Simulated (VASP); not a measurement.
MgO, 16 atoms in the cell. The typed cell holds 16 atoms: a = 6.119 Å, b = 6.119 Å, c = 6.119 Å, α = 60.00°, β = 60.00°, γ = 60.00°.  This cell differs from its parent crystal: dynamics (nvt langevin) at 1200 K, volume x 1.04, from the last frame before.

| Property | Result |
| --- | --- |
| Program | VASP 6.6.1 |
| Task | single point |
| Functional | PBE |
| Potentials or basis | VASP PAW PBE potentials, release 64 (Mg, O) |
| Cutoff | 520 eV |
| k mesh | 2 × 2 × 2, shifted |
| Occupations | fermi-dirac, width 0.1034 eV |
| Spin | no spin polarisation |
| Dipole correction | no |
| Further INCAR settings | LREAL = Auto; ALGO = Normal; EDIFF = 1e-07; NBANDS = 46 |

Potentials or basis: VASP PAW PBE potentials, release 64 (Mg, O).

Run with:

```bash
$ cat potpaw_PBE.64/Mg/POTCAR potpaw_PBE.64/O/POTCAR > POTCAR
$ mpirun -np 1 vasp_std > vasp.out
```

Hardware: 1 thread of Intel(R) Xeon(R) Platinum 8124M CPU @ 3.00GHz (Skylake/Cascade Lake) (shared host).

Q: How long does it take, and how much memory?

A: Wall time 5.1 min on 1 thread of Intel(R) Xeon(R) Platinum 8124M CPU @ 3.00GHz (Skylake/Cascade Lake), on a shared host, peak memory 0.35 GiB. Counts: scf iterations 16, k points 16.
